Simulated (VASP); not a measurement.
A run of VASP 6.6.1 is set up as follows.

The input INCAR:

```
ALGO = Normal ; EDIFF = 1E-6
ENCUT = 500 ; GGA = PE
GGA_COMPAT = False ; ISIF = 2
ISMEAR = -1 ; LASPH = True
LCHARG = False ; LREAL = False
LWAVE = False ; NBANDS = 10
NELM = 120 ; PREC = Accurate
SIGMA = 0.05
```

KPOINTS

```
k-points
0
Gamma
  16 16 16
```

POSCAR

```
Cl
1.0
    0.0000000000      2.0468363816      2.0468363816
    2.0468363816      0.0000000000      2.0468363816
    2.0468363816      2.0468363816      0.0000000000
Cl
1
Direct
    0.0000000000      0.0000000000      0.0000000000
```

Potentials or basis: VASP PAW PBE potentials, release 64 (Cl).

Launch:

```bash
$ cat potpaw_PBE.64/Cl/POTCAR > POTCAR
$ mpirun -np 1 vasp_std > vasp.out
```

(1) Estimate the pressure.

(2) What does it give for the band gap on the k mesh?

## Answers

(1) 11.2 GPa.

(2) zero (an odd number of electrons rules out a gap without spin polarisation).

Caveat: the cell stands under pressure; an odd number of electrons without spin polarisation forces a metal; a magnetic or distorted state may lie lower.

Timing: the PBE single point behind this needed 10 s of wall time on one MPI rank of Intel Xeon Platinum 8259CL (Skylake/Cascade Lake). The host was shared, so the time is rough.
